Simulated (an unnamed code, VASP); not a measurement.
# BN in VASP and in the unnamed code

```
B N
1.0
     2.53301    0.00000    0.00000
    -1.26651    2.19365    0.00000
     0.00000    0.00000    6.96930
B N
2 2
Cartesian
  0.0000 1.4624 1.7423
  1.2665 0.7312 5.2270
  0.0000 1.4624 5.2270
  1.2665 0.7312 1.7423
```

Alike in both runs: functional r2SCAN; k mesh 12 × 12 × 4; occupations fermi-dirac, width 0.02 eV; no spin polarisation.

The unnamed code relaxed the structure, and its values are those at the end. VASP's run is a single point on that final structure, the one shown.

|  | VASP | unnamed code |
| --- | --- | --- |
| version | VASP 6.6.1 | unnamed code |
| potentials or method | VASP PAW PBE potentials, release 64 (B, N) | PAW plane waves |
| plane-wave cutoff (eV) | 660 | 500 |
| valence electrons in the cell | 16 | 16 |

The unnamed code gave:

```
gap on the k mesh at the Fermi level (eV) : 4.84
pressure (GPa)                            : -8.8
```

Task: Which values does VASP return?

Result: gap on the k mesh at the Fermi level (eV): 4.88; pressure (GPa): -8.2.

VASP's potentials were made for PBE, not for r2SCAN. The unnamed code's warnings: stress scf threshold loose.

Run times:

|  | VASP | unnamed code |
| --- | --- | --- |
| wall time | not given | 7.2 s |
| run on | 1 core | 2 threads |
| processor | Intel Xeon 8259CL | Intel Xeon 6975P-C (Granite Rapids) |
| launch command | `mpirun -np 1 vasp_std > vasp.out` | `dft run input.yaml --threads 2 --pin off --max-ram 5120MiB --backend cpu --events-out ev --progress --plain --runs-dir out` |

Each time is that of a single run on a shared host, so it is rough. The unnamed code's time covers its whole relaxation. The unnamed code was a development build.
